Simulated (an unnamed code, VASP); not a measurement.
# Two plane-wave programs on InP3

File INCAR:

```
SYSTEM = InP3
ALGO = Normal
EDIFF = 1E-6
ENCUT = 520
GGA = PS
ISIF = 2
ISMEAR = 0
LASPH = .True.
LCHARG = .False.
LREAL = .False.
LWAVE = .False.
NBANDS = 38
NELM = 80
PREC = Accurate
SIGMA = 0.1
```

The input KPOINTS:

```
k-points
0
Gamma
  1 1 1
  0 0 0
```

POSCAR

```
InP3
1.0
    3.7112249298      2.2049459862      3.3208411059
   -3.7151252687      2.2166837852      3.3175896774
    0.0082150627     -4.3148420407      3.2495249514
In P
2 6
Direct
    0.2917556825      0.2942529914      0.2842285929
    0.7255756535      0.7059025913      0.7395448440
    0.8066857605      0.2398615404      0.7868970146
    0.8136089673      0.7802017762      0.2184583200
    0.2600037151      0.7757630958      0.8034284740
    0.2314312501      0.7739550319      0.1707500788
    0.7350736823      0.1721310496      0.1975713526
    0.1960517913      0.2018682903      0.7690993099
```

Input for the unnamed code:

```yaml
crystal:
  lattice:
    - [3.7112249298, 2.2049459862, 3.3208411059]
    - [-3.7151252687, 2.2166837852, 3.3175896774]
    - [0.0082150627, -4.3148420407, 3.2495249514]
  atoms:
    - { symbol: In, position: [0.2917556825, 0.2942529914, 0.2842285929] }
    - { symbol: In, position: [0.7255756535, 0.7059025913, 0.739544844] }
    - { symbol: P, position: [0.8066857605, 0.2398615404, 0.7868970146] }
    - { symbol: P, position: [0.8136089673, 0.7802017762, 0.21845832] }
    - { symbol: P, position: [0.2600037151, 0.7757630958, 0.803428474] }
    - { symbol: P, position: [0.2314312501, 0.7739550319, 0.1707500788] }
    - { symbol: P, position: [0.7350736823, 0.1721310496, 0.1975713526] }
    - { symbol: P, position: [0.1960517913, 0.2018682903, 0.7690993099] }
basis:
  ecutwfc: 420
kpoints:
  mp_grid: { grid: [1, 1, 1] }
hamiltonian:
  xc: pbesol
scf:
  occupations: { method: gaussian, width: 0.1 }
output:
  forces: true
  stress: true
  eigenvalues: true
```

Change from the starting cell: kmesh displaced: [1, 1, 1] Gamma-centred.

Alike in both runs: task single point; functional PBEsol; k mesh 1 × 1 × 1; occupations gaussian, width 0.1 eV; no spin polarisation.

```csv
,VASP,unnamed code
version,VASP 6.6.1,unnamed code
potentials or method,"VASP PAW PBE potentials, release 64 (In_d, P), cutoff 520 eV","scalar-relativistic, plane waves, PAW"
valence electrons in the cell,56,56
```

```tsv
	VASP	unnamed code	unnamed code less VASP
gap on the k mesh at the Fermi level (eV)	0.41	0.42	+0.003
least direct gap on the mesh (eV)	0.41	0.42	+0.003
pressure (GPa)	0.2	0.2	0.00
traceless stress, the component that is largest in VASP (GPa)	-15.63	-15.61	+0.022
rms of the force components (eV/Å)	1.975	1.989	+0.0138
```

VASP's potentials were made for PBE, not for PBEsol. Atom by atom the forces differ by 0.016 eV/Å (rms over components). With one functional, cell and mesh, what is left measures potentials, basis and numerics.

The k mesh is coarse, so the values compare programs but aren't converged.

Run times:

|  | unnamed code | VASP |
| --- | --- | --- |
| wall time | 2 s | not given |
| run on | 2 threads | 1 core |
| processor | Intel Xeon at 2.5 GHz (Skylake/Cascade Lake) | Intel Xeon 8259CL |
| launch command | `dft run input.yaml --threads 2 --pin off --max-ram 5120MiB --backend cpu --events-out ev --progress --plain --runs-dir out` | `mpirun -np 1 vasp_gam > vasp.out` |

Each run was timed once on a host shared with other jobs, which can slow it. A time includes anything else that the run computed. The unnamed code was a development build.
